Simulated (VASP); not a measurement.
Runs of VASP 6.6.1 on FePt. Symmetry: P4/mmm, No. 123, tetragonal system. The conventional cell has a = 2.724 Å, b = 2.724 Å, c = 3.720 Å, α = 90.00°, β = 90.00°, γ = 90.00°. Fe (site symmetry 4/mmm) has 8 Pt at 2.68 Å and 4 Fe at 2.72 Å within 3.5 Å. Pt (site symmetry 4/mmm) has 8 Fe at 2.68 Å and 4 Pt at 2.72 Å within 3.5 Å. 

| spin | fixed moment (μB) | pressure (GPa) | moment (μB) |
| --- | --- | --- | --- |
| collinear, ferromagnetic start | 2.1 | (b) | 2.10 |
| collinear, ferromagnetic start | 1.4 | -8.7 | 1.40 |
| collinear, zero start | 0.0 | -13.3 | 0.00 |
| collinear, ferromagnetic start | 0.7 | (a) | 0.70 |
| collinear, ferromagnetic start | 4.2 | 11.8 | 4.20 |

Alike in all rows: task single point; level PBE; potentials or basis VASP PAW PBE potentials, release 64 (Fe, Pt); cell as given; k mesh 10 × 10 × 7; cutoff (eV) 520; smearing fermi-dirac 0.05 eV.

Question: Estimate the missing entries.

Answer: (a) -11.9; (b) -4.7.

Caveats: the total moment is fixed, so each spin has its own Fermi level and the state may be an excited one (at least some runs); the cell stands under tension (at least some runs); the stress differs along the axes, from -6 to -1 GPa (at least some runs); the stress differs along the axes, from -11 to -5 GPa (at least some runs); the total moment is fixed, so each spin has its own Fermi level (at least some runs); the stress differs along the axes, from 8 to 14 GPa (at least some runs).

Run times: 5 timed runs behind this (PBE single point; inputs of 2 atoms) needed 55 to 64 s of wall time each (median 62 s), on one MPI rank of Intel Xeon 8481C. Launch command: `mpirun -np 1 vasp_std > vasp.out`. The hosts were shared with other jobs, which can slow a run.
